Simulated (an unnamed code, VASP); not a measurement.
One calculation of Sr3Te, two programs

```
CELL_PARAMETERS angstrom
5.49030 0.00000 0.00000
0.00000 5.49030 0.00000
0.00000 0.00000 5.49030
ATOMIC_POSITIONS crystal
Sr 0.00000 0.50000 0.50000
Sr 0.50000 0.00000 0.50000
Sr 0.50000 0.50000 0.00000
Te 0.00000 0.00000 0.00000
```

Alike in both runs: functional PBE; k mesh 8 × 8 × 8; occupations gaussian, width 0.1 eV; no spin polarisation.

The unnamed code relaxed the structure, and its values are those at the end. VASP's run is a single point on that final structure, the one shown.

|  | VASP | unnamed code |
| --- | --- | --- |
| version | VASP 6.6.1 | unnamed code |
| potentials or method | VASP PAW PBE potentials, release 64 (Sr_sv, Te) | scalar-relativistic, plane waves, PAW |
| plane-wave cutoff (eV) | 520 | 420 |
| valence electrons in the cell | 36 | 46 |

|  | VASP | unnamed code | unnamed code less VASP |
| --- | --- | --- | --- |
| gap on the k mesh at the Fermi level (eV) | none | none | - |
| pressure (GPa) | 0.0 | 0.0 | -0.02 |

A gap of «none» marks a metal or a gap that the smearing closes. The functional is the same, so the differences come from potentials, cutoffs and numerics. VASP's potentials hold 36 valence electrons a cell and the unnamed code's 46, so a difference there can come from the potentials and not from the codes.

Neither program's run includes spin-orbit coupling.

Run times:

|  | unnamed code | VASP |
| --- | --- | --- |
| wall time | 46 s | not given |
| run on | 1 thread | 1 core |
| processor | Arm Neoverse V2 | Intel Xeon 6975P-C |
| launch command | `dft run input.yaml --threads 1 --pin off --max-ram 2560MiB --backend cpu --events-out ev --progress --plain --runs-dir out` | `mpirun -np 1 vasp_std > vasp.out` |

Each run was timed once on a shared host, so it is rough. The unnamed code's time covers its whole relaxation, of 4 steps. The unnamed code was a development build. These times show the scale of the cost.
